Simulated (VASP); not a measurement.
# CdSe (P1) in VASP: a series of runs

Runs on CdSe. Level: PBE. Tasks: single point.

All numbers are computed with VASP 6.6.1; they aren't measurements. Logs are shortened: lines on timing, memory, paths and dates and some standing lists are left out, and cuts for length are marked.

### 1 The cell of the first run

The typed cell holds 4 atoms: a = 4.298 Å, b = 4.298 Å, c = 7.015 Å, α = 90.00°, β = 90.00°, γ = 120.00°.

### 2 Single point, PBE (atom 1 (Cd) moved by (-0.450, -0.225) A along x and z)

INCAR reads:

```
SYSTEM = CdSe
  ALGO = Normal
  EDIFF = 1E-6
  ENCUT = 520
  GGA = PE
  ISIF = 2
  ISMEAR = 0
  LASPH = .TRUE.
  LCHARG = .FALSE.
  LREAL = .FALSE.
  LWAVE = .FALSE.
  NBANDS = 26
  NELM = 80
  PREC = Accurate
  SIGMA = 0.05
```

KPOINTS reads:

```
k-points
0
G
  6 6 4
  0 0 0
```

POSCAR reads:

```
CdSe
1.0
    4.2984999142      0.0000000000      0.0000000000
   -2.1492499571      3.7226101239      0.0000000000
    0.0000000000      0.0000000000      7.0152000000
Cd Se
2 2
Direct
    0.5619789828      0.3333333333     -0.0320732125
    0.3333333333      0.6666666667      0.5000000000
    0.6666666667      0.3333333333      0.3750000000
    0.3333333333      0.6666666667      0.8750000000
```

Potentials or basis: VASP PAW PBE potentials, release 64 (Cd, Se).

Command:

```console
cat potpaw_PBE.64/Cd/POTCAR potpaw_PBE.64/Se/POTCAR > POTCAR
mpirun -np 1 vasp_std > vasp.out
```

OUTCAR:

```text
SYSTEM = CdSe
   EDIFF = 1E-6
   ENCUT = 520
   GGA = PE
   ISIF = 2
   ISMEAR = 0
   LASPH = .TRUE.
   LREAL = .FALSE.
   NELM = 80
   PREC = Accurate

 ion  position               nearest neighbor table
   1  0.562  0.333  0.968-   4 2.20   4 2.61   3 2.89   4 2.95
   2  0.333  0.667  0.500-   4 2.63   3 2.63   3 2.63   3 2.63
   3  0.667  0.333  0.375-   2 2.63   2 2.63   2 2.63   1 2.89
   4  0.333  0.667  0.875-   1 2.20   1 2.61   2 2.63   1 2.95

  LATTYP: Found a hexagonal cell.
 ALAT       =     4.2984999142
 C/A-ratio  =     1.6320111993

  Lattice vectors:

 A1 = (   4.2984999142,   0.0000000000,   0.0000000000)
 A2 = (  -2.1492499571,   3.7226101239,   0.0000000000)
 A3 = (   0.0000000000,   0.0000000000,   7.0152000000)

Analysis of symmetry for initial positions (statically):
=====================================================================
 Subroutine PRICEL returns:
 Original cell was already a primitive cell.

 Routine SETGRP: Setting up the symmetry group for a
 hexagonal supercell.

 Subroutine GETGRP returns: Found  1 space group operations
 (whereof  1 operations were pure point group operations)
 out of a pool of 24 trial point group operations.

The static configuration has the point symmetry C_1 .

Analysis of symmetry for dynamics (positions and initial velocities):
=====================================================================
 Subroutine PRICEL returns:
 Original cell was already a primitive cell.

 Routine SETGRP: Setting up the symmetry group for a
 hexagonal supercell.

 Subroutine GETGRP returns: Found  1 space group operations
 (whereof  1 operations were pure point group operations)
 out of a pool of 24 trial point group operations.

The dynamic configuration has the point symmetry C_1 .

 Subroutine INISYM returns: Found  1 space group operations
 (whereof  1 operations are pure point group operations),
 and found     1 'primitive' translations

----------------------------------------------------------------------------------------

                                     Primitive cell

  volume of cell :     112.2547

  direct lattice vectors                    reciprocal lattice vectors
     4.298499914  0.000000000  0.000000000     0.232639297  0.134314361  0.000000000
    -2.149249957  3.722610124  0.000000000     0.000000000  0.268628722  0.000000000
     0.000000000  0.000000000  7.015200000     0.000000000  0.000000000  0.142547611

  length of vectors
     4.298499914  4.298499914  7.015200000     0.268628722  0.268628722  0.142547611

  position of ions in fractional coordinates (direct lattice)
     0.561978983  0.333333333  0.967926787
     0.333333333  0.666666667  0.500000000
     0.666666667  0.333333333  0.375000000
     0.333333333  0.666666667  0.875000000

  ion indices of the primitive-cell ions
   primitive index   ion index
                 1           1
                 2           2
                 3           3
                 4           4

----------------------------------------------------------------------------------------

 KPOINTS: k-points

Automatic generation of k-mesh.
 Grid dimensions read from file:
 generate k-points for:    6    6    4

 Generating k-lattice:

  Cartesian coordinates                     Fractional coordinates (reciprocal lattice)
     0.038773216  0.022385727  0.000000000     0.166666667  0.000000000  0.000000000
     0.000000000  0.044771454  0.000000000     0.000000000  0.166666667  0.000000000
     0.000000000  0.000000000  0.035636903     0.000000000  0.000000000  0.250000000

  Length of vectors
     0.044771454  0.044771454  0.035636903

  Shift w.r.t. Gamma in fractional coordinates (k-lattice)
     0.000000000  0.000000000  0.000000000

 Subroutine IBZKPT returns following result:
 ===========================================

 Found     76 irreducible k-points:

 Following reciprocal coordinates:
            Coordinates               Weight
  0.000000  0.000000  0.000000      1.000000
  0.166667  0.000000  0.000000      2.000000
  0.000000  0.166667  0.000000      2.000000
 -0.166667  0.166667  0.000000      2.000000
  0.333333  0.000000  0.000000      2.000000
  0.000000  0.333333  0.000000      2.000000
[... 16 lines left out ...]
  0.000000  0.166667  0.250000      2.000000
 -0.166667  0.166667  0.250000      2.000000
 [... further k-points ...]
   k-points           NKPTS =     76   k-points in BZ     NKDIM =     76   number of bands    NBANDS=     26
   number of dos      NEDOS =    301   number of ions     NIONS =      4
   total plane-waves  NPLWV =  55296
   dimension x,y,z NGX =    32 NGY =   32 NGZ =   54
   dimension x,y,z NGXF=    64 NGYF=   64 NGZF=  108
   ions per type =               2   2
   NGX,Y,Z   is equivalent  to a cutoff of  12.38, 12.38, 12.80 a.u.
   NGXF,Y,Z  is equivalent  to a cutoff of  24.75, 24.75, 25.59 a.u.
 SYSTEM =  CdSe
   PREC   = accura    normal or accurate (medium, high low for compatibility)
   ISTART =      0    job   : 0-new  1-cont  2-samecut
   ICHARG =      2    charge: 1-file 2-atom 10-const
   ISPIN  =      1    spin polarized calculation?
   LNONCOLLINEAR =      F non collinear calculations
   LSORBIT =      F    spin-orbit coupling
   LASPH  =      T    aspherical Exc in radial PAW
   ENCUT  =  520.0 eV  38.22 Ry    6.18 a.u.   7.99  7.99 13.04*2*pi/ulx,y,z
   NELM   =     80;   NELMIN=  2; NELMDL= -5     # of ELM steps
   EDIFF  = 0.1E-05   stopping-criterion for ELM
   LREAL  =      F    real-space projection
   EDIFFG = 0.1E-04   stopping-criterion for IOM
   NSW    =      0    number of steps for IOM
   IBRION =     -1    ionic relax: 0-MD 1-quasi-New 2-CG
   NFREE  =      0    steps in history (QN), initial steepest desc. (CG)
   ISIF   =      2    stress and relaxation
   ISYM   =      2    0-nonsym 1-usesym 2-fastsym
   POTIM  = 0.5000    time-step for ionic-motion
   TEBEG  =    0.0;   TEEND  =   0.0 temperature during run
   PSTRESS=    0.0 pullay stress
   NELECT =      36.0000    total number of electrons
   NUPDOWN=      -1.0000    fix difference up-down
   EMIN   =  10.00;   EMAX   =-10.00  energy-range for DOS
   EFERMI =   0.00;   METHOD = LEGACY
   ISMEAR =     0;   SIGMA  =   0.05  broadening in eV -4-tet -1-fermi 0-gaus
   EFERMI_NEDOS =   21; number of points for ismear=-14 and -15
   IALGO  =     38    algorithm
   IMIX   =      4    mixing-type and parameters
     AMIX     =   0.40;   BMIX     =  1.00
     AMIX_MAG =   1.60;   BMIX_MAG =  1.00
  volume/ion in A,a.u.               =      28.06       189.38
  Fermi-wavevector in a.u.,A,eV,Ry     =   1.120575  2.117579 17.084668  1.255688
  Thomas-Fermi vector in A             =   2.257222
   LORBIT       =      0    0 simple, 1 ext, 2 COOP (PROOUT), +10 PAW based schemes
   GGA     = PE    functional components
   LHFCALC =     F    Hartree Fock is set to
   AEXX    =    0.0000 exact exchange contribution
   IVDW    =     0    specifies the selected vdW correction
   LEPSILON=     F    determine dielectric tensor
   LRPA    =     F    only Hartree local field effects (RPA)
 non-spin polarized calculation
 Gauss-broadening in eV      SIGMA  =   0.05
  energy-cutoff  :      520.00
  volume of cell :      112.25
 maximum number of plane-waves:      3042
   NGX = 15   NGY = 15   NGZ = 27

 number of electron      35.9999997 magnetization

 Free energy of the ion-electron system (eV)
  ---------------------------------------------------
  ext. energy  EPLUGINS =         0.00000000
  ---------------------------------------------------
  free energy    TOTEN  =        -9.92895175 eV

  energy without entropy =       -9.92895175  energy(sigma->0) =       -9.92895175

 E-fermi :   1.3122     XC(G=0):  -8.8818

 val. band max:        1.0535477947   @ k =   0.0000   0.0000   0.0000
 cond. band min:       1.7482071450   @ k =   0.0000   0.0000   0.0000
 fundamental gap:      0.6946593503
 Fermi energy:         1.3122294949

 k-point     1 :       0.0000    0.0000    0.0000
  band No.  band energies     occupation
      1     -12.2782      2.00000
      2     -11.0663      2.00000
      3      -7.6955      2.00000
      4      -7.4351      2.00000
      5      -7.2878      2.00000
      6      -7.0615      2.00000
[... 18 lines left out ...]
     25       8.5056      0.00000
     26       8.6146      0.00000

 k-point     2 :       0.1667    0.0000    0.0000
  band No.  band energies     occupation
      1     -12.2238      2.00000
      2     -11.0094      2.00000
      3      -7.6752      2.00000
      4      -7.4018      2.00000
      5      -7.2670      2.00000
      6      -7.0506      2.00000
[... 18 lines left out ...]
     25       8.2672      0.00000
     26       9.0871      0.00000

 k-point     3 :       0.0000    0.1667    0.0000
  band No.  band energies     occupation
      1     -12.1911      2.00000
      2     -11.0087      2.00000
      3      -7.7118      2.00000
      4      -7.3673      2.00000
      5      -7.2791      2.00000
      6      -7.0503      2.00000
[... 18 lines left out ...]
     25       8.2123      0.00000
     26       8.9364      0.00000

 k-point     4 :      -0.1667    0.1667    0.0000
  band No.  band energies     occupation
      1     -12.1866      2.00000
      2     -11.0091      2.00000
      3      -7.6891      2.00000
      4      -7.3499      2.00000
      5      -7.2711      2.00000
      6      -7.0625      2.00000
[... 18 lines left out ...]
     25       8.2018      0.00000
     26       8.4875      0.00000

 k-point     5 :       0.3333    0.0000    0.0000
  band No.  band energies     occupation
      1     -12.1151      2.00000
      2     -10.8943      2.00000
      3      -7.6361      2.00000
      4      -7.3571      2.00000
      5      -7.2020      2.00000
      6      -7.0186      2.00000
[... 18 lines left out ...]
     25       8.6579      0.00000
     26       9.2458      0.00000

 k-point     6 :       0.0000    0.3333    0.0000
  band No.  band energies     occupation
      1     -12.0100      2.00000
      2     -10.8934      2.00000
      3      -7.6676      2.00000
      4      -7.3759      2.00000
      5      -7.1727      2.00000
      6      -7.0203      2.00000
[... 427 lines left out ...]
 k-point    21 :       0.0000    0.0000    0.2500
  band No.  band energies     occupation
      1     -12.2659      2.00000
      2     -11.0770      2.00000
      3      -7.6939      2.00000
      4      -7.4351      2.00000
      5      -7.2842      2.00000
      6      -7.0568      2.00000
[... 18 lines left out ...]
     25       7.8821      0.00000
     26       8.3307      0.00000

 k-point    22 :       0.1667    0.0000    0.2500
  band No.  band energies     occupation
      1     -12.2134      2.00000
      2     -11.0169      2.00000
      3      -7.6737      2.00000
      4      -7.3999      2.00000
      5      -7.2652      2.00000
      6      -7.0512      2.00000
[... 18 lines left out ...]
     25       8.1285      0.00000
     26       8.8632      0.00000

 k-point    23 :       0.0000    0.1667    0.2500
  band No.  band energies     occupation
      1     -12.1810      2.00000
      2     -11.0161      2.00000
      3      -7.7097      2.00000
      4      -7.3671      2.00000
      5      -7.2787      2.00000
      6      -7.0467      2.00000
[... 18 lines left out ...]
     25       7.9696      0.00000
     26       8.7520      0.00000

 k-point    24 :      -0.1667    0.1667    0.2500
  band No.  band energies     occupation
      1     -12.1769      2.00000
      2     -11.0162      2.00000
      3      -7.6864      2.00000
      4      -7.3511      2.00000
      5      -7.2742      2.00000
      6      -7.0540      2.00000
[... 18 lines left out ...]
     25       8.1471      0.00000
     26       8.5162      0.00000

 [... further k-points ...]

------------------------ aborting loop because EDIFF is reached ----------------------------------------

  FORCE on cell =-STRESS in cart. coord.  units (eV):
  Direction    XX          YY          ZZ          XY          YZ          ZX
  --------------------------------------------------------------------------------------
  -------------------------------------------------------------------------------------
  Total        7.5356942      5.3569001      1.9517292     -5.1601017     -1.6680643      2.5527126
  in kB      107.5546809     76.4574125     27.8564395    -73.6485681    -23.8077771     36.4340933
  external PRESSURE =      70.6228443 kB  Pullay stress =       0.0000000 kB

 VOLUME and BASIS-vectors are now :
 -----------------------------------------------------------------------------
  energy-cutoff  :      520.00
  volume of cell :      112.25
      direct lattice vectors                 reciprocal lattice vectors
     4.298499914  0.000000000  0.000000000     0.232639297  0.134314361  0.000000000
    -2.149249957  3.722610124  0.000000000     0.000000000  0.268628722  0.000000000
     0.000000000  0.000000000  7.015200000     0.000000000  0.000000000  0.142547611

 POSITION                                       TOTAL-FORCE (eV/Angst)
 -----------------------------------------------------------------------------------
      1.69925      1.24087      6.79020         4.357626     -2.497467      2.124549
     -0.00000      2.48174      3.50760         0.033661      0.017115     -0.317396
      2.14925      1.24087      2.63070        -0.093075     -0.031267     -0.552388
     -0.00000      2.48174      6.13830        -4.298212      2.511618     -1.254765
 -----------------------------------------------------------------------------------
    total drift:                                0.000317     -0.000523      0.000186

  FREE ENERGIE OF THE ION-ELECTRON SYSTEM (eV)
  ---------------------------------------------------
  free  energy   TOTEN  =        -9.9289517498 eV

  energy  without entropy=       -9.9289517498  energy(sigma->0) =       -9.92895175
```

It took 2 min on 1 thread of Intel Xeon Platinum 8488C (Sapphire Rapids), shared host; peak memory 0.35 GiB.

What came out:

```
Free energy            : -9.9290 eV
Pressure               : 7.1 GPa
Largest force          : 5.453 eV/Å
Band gap on the k mesh : 0.69 eV
```

Forces on the atoms (eV/Å):
```
Cd   4.358 -2.497  2.125
Cd   0.034  0.017 -0.317
Se  -0.093 -0.031 -0.552
Se  -4.298  2.512 -1.255
```

Caveat: the cell differs from its parent crystal (atom 1 (Cd) moved by (-0.450, -0.225) A along x and z); the stress differs along the axes, from 3 to 11 GPa; semilocal functionals underestimate gaps, and a narrow one can read as zero; forces of over 1 eV/Å act on the atoms, so gaps and moduli don't describe the material at rest.

### 3 Single point, PBE (atom 1 (Cd) moved by (-0.450, +0.225) A along x and z)

INCAR reads:

```
  PREC = Accurate
  ENCUT = 520
  EDIFF = 1E-7
  ISMEAR = 0
  SIGMA = 0.05
  LREAL = False
  LASPH = True
  NELM = 60
  ALGO = Normal
  ISIF = 2
  LWAVE = False
  LCHARG = True
  GGA = PE
  LELF = True
  LVHAR = True
  NBANDS = 26
```

KPOINTS reads:

```
regular mesh
0
Gamma
  6 6 4
```

POSCAR, as its differences from that of step 2:

```diff
@@ -8,3 +8,3 @@
 Direct
-    0.5619789828      0.3333333333     -0.0320732125
+    0.5619789828      0.3333333333      0.0320732125
     0.3333333333      0.6666666667      0.5000000000
```

Potentials or basis: VASP PAW PBE potentials, release 64 (Cd, Se).

Command:

```console
cat potpaw_PBE.64/Cd/POTCAR potpaw_PBE.64/Se/POTCAR > POTCAR
mpirun -np 1 vasp_std > vasp.out
```

Run time: 2.2 min. Hardware: 1 thread of Intel Xeon Platinum 8488C (Sapphire Rapids), shared host; peak memory 0.35 GiB.

Results (log left out):

- Free energy: -10.3895 eV
- Pressure: 5.4 GPa
- Largest force: 2.229 eV/Å
- Band gap on the k mesh: 0.48 eV

Forces on the atoms (eV/Å):
```
Cd   1.613 -1.008 -0.887
Cd   0.079  0.017  0.321
Se   0.197 -0.066  1.103
Se  -1.889  1.056 -0.537
```

Stress tensor (GPa, compression positive):
```
 5.14 -2.70  3.39
-2.70  3.46 -1.67
 3.39 -1.67  7.64
```

Levels at points of the mesh, in eV from the valence-band top:
```csv
k point,band 14,band 15,band 16,band 17,band 18,band 19,band 20,band 21,band 22,band 23
"(0.00, 0.00, 0.00)",-1.30,-0.97,-0.45,-0.14,0.00,0.48,2.27,5.47,5.82,6.08
"(0.50, 0.00, 0.00)",-3.60,-2.74,-2.19,-1.49,-0.69,2.86,2.90,4.35,5.96,5.99
"(0.00, 0.50, 0.00)",-3.75,-2.98,-2.05,-1.75,-0.58,2.79,3.32,4.32,5.82,6.20
"(0.50, 0.50, 0.00)",-3.83,-2.89,-2.09,-1.95,-0.65,2.85,3.76,4.44,5.76,6.11
"(0.00, 0.00, 0.50)",-2.84,-0.96,-0.92,-0.59,-0.06,1.95,2.71,5.33,5.68,5.84
"(0.50, 0.00, 0.50)",-3.71,-1.87,-1.73,-1.49,-1.06,2.32,2.74,4.44,4.80,7.17
"(0.00, 0.50, 0.50)",-4.13,-1.97,-1.86,-1.54,-0.82,2.46,2.86,4.45,4.79,7.36
"(0.50, 0.50, 0.50)",-4.27,-1.93,-1.83,-1.52,-0.97,2.37,3.06,4.45,5.26,7.28
```

Caveat: the cell differs from its parent crystal (atom 1 (Cd) moved by (-0.450, +0.225) A along x and z); the cell stands under pressure; semilocal functionals underestimate gaps, and a narrow one can read as zero; forces of over 1 eV/Å act on the atoms, so gaps and moduli don't describe the material at rest.
